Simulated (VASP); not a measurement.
Crystal: BeCd2O3.

```xyz
6
Lattice="2.8445 -3.8411 -0.0359 2.8364 3.8352 -0.0268 -0.0396 0.0043 3.6257" Properties=species:S:1:pos:R:3 pbc="T T T"
Be   -0.0065    0.0617   -0.0005
Cd    1.3493   -1.8808    1.8129
Cd    1.4274    1.9265    1.8286
O     2.8851   -2.4382    0.0287
O     2.8848    2.4287   -0.0498
O     2.8021   -0.0186    1.7770
```

| Property | Result |
| --- | --- |
| Program | VASP 6.6.1 |
| Task | relaxation of cell and atoms |
| Functional | PBEsol |
| Potentials or basis | VASP PAW PBE potentials, release 64 (Be, Cd, O) |
| Cutoff | 800 eV |
| k mesh | 4 × 4 × 6 |
| Occupations | fermi-dirac, width 0.05 eV |
| Spin | no spin polarisation |

At the start: pressure 2.9 GPa; volume 13.17 Å³/atom.

Question: Where does the relaxation end?

Answer: Over 86 steps the energy falls by 462.3 meV/atom and the volume is 11.44 Å³/atom (-13.2 %); space group P1 (No. 1, to 0.1 Å) before, Amm2 (No. 38, to 0.1 Å).

Step by step:
```
step  energy change (eV)  largest force (eV/Å)  pressure (GPa)  volume (Å³)
   1              0.0000                3.7865            2.88        79.05
   4             -0.1407                0.7526            0.71        79.65
   7             -0.1695                0.2917           -0.92        80.53
  10             -0.1801                0.2095            0.21        79.85
  13             -0.1832                0.0571            0.30        79.62
  16             -0.1844                0.0380           -0.10        79.96
  19             -0.1849                0.1261            0.12        79.85
  22             -0.1856                0.0696            0.10        79.81
  25             -0.1859                0.0770           -0.03        79.85
  28             -0.1884                0.0980           -0.10        79.93
  31             -0.2136                0.3886           -1.48        80.57
  34             -0.2187                0.7752           -2.47        80.81
  37             -0.2190                0.7969           -2.52        80.82
  40             -0.2207                0.9963           -2.93        80.87
  43             -0.2338                1.0251           -2.86        80.68
  46             -0.3431                1.5655           -3.09        79.05
  49             -0.4961                2.6057           -4.58        75.51
  52             -0.6224                2.4387           -3.92        73.63
  55             -1.2672                1.3871            2.24        68.91
  58             -1.8174                1.8312            1.77        68.89
  61             -2.2924                1.1035           -2.89        71.22
  64             -2.5571                0.4586            0.02        69.76
  67             -2.6619                0.5527            0.42        69.07
  70             -2.7436                0.2645           -0.67        69.13
  73             -2.7614                0.2432            1.02        68.27
  76             -2.7711                0.0514            0.00        68.65
  79             -2.7730                0.0503           -0.13        68.69
  82             -2.7736                0.0216           -0.15        68.70
  85             -2.7737                0.0155            0.04        68.61
  86             -2.7738                0.0070           -0.01        68.64
```

Final structure:
```cif
data_structure
_symmetry_space_group_name_H-M 'P 1'
_symmetry_Int_Tables_number 1
_cell_length_a 5.1409
_cell_length_b 5.1412
_cell_length_c 2.9939
_cell_angle_alpha 89.987
_cell_angle_beta 90.033
_cell_angle_gamma 119.834
_cell_volume 68.64
loop_
_atom_site_label
_atom_site_type_symbol
_atom_site_fract_x
_atom_site_fract_y
_atom_site_fract_z
_atom_site_occupancy
Be1 Be 0.80036 0.80407 0.00398 1
Cd1 Cd 0.48166 0.13862 0.50343 1
Cd2 Cd 0.13497 0.48547 0.50438 1
O1 O 0.82575 0.13532 0.00364 1
O2 O 0.13170 0.82946 0.00407 1
O3 O 0.62170 0.62532 0.50368 1
```

Caveat: a cell axis changed by over 15 % at a fixed basis, so the end point is rough; the PAW data sets were made with another functional, which shifts forces and pressure a little.

Timing: the PBEsol cell relaxation behind this (6 atoms in its input) took 27 min of wall time on 8 MPI ranks of AMD EPYC 7R13 (Zen 3). The command was `mpirun -np 8 vasp_std > vasp.out`. The host was shared with other jobs.
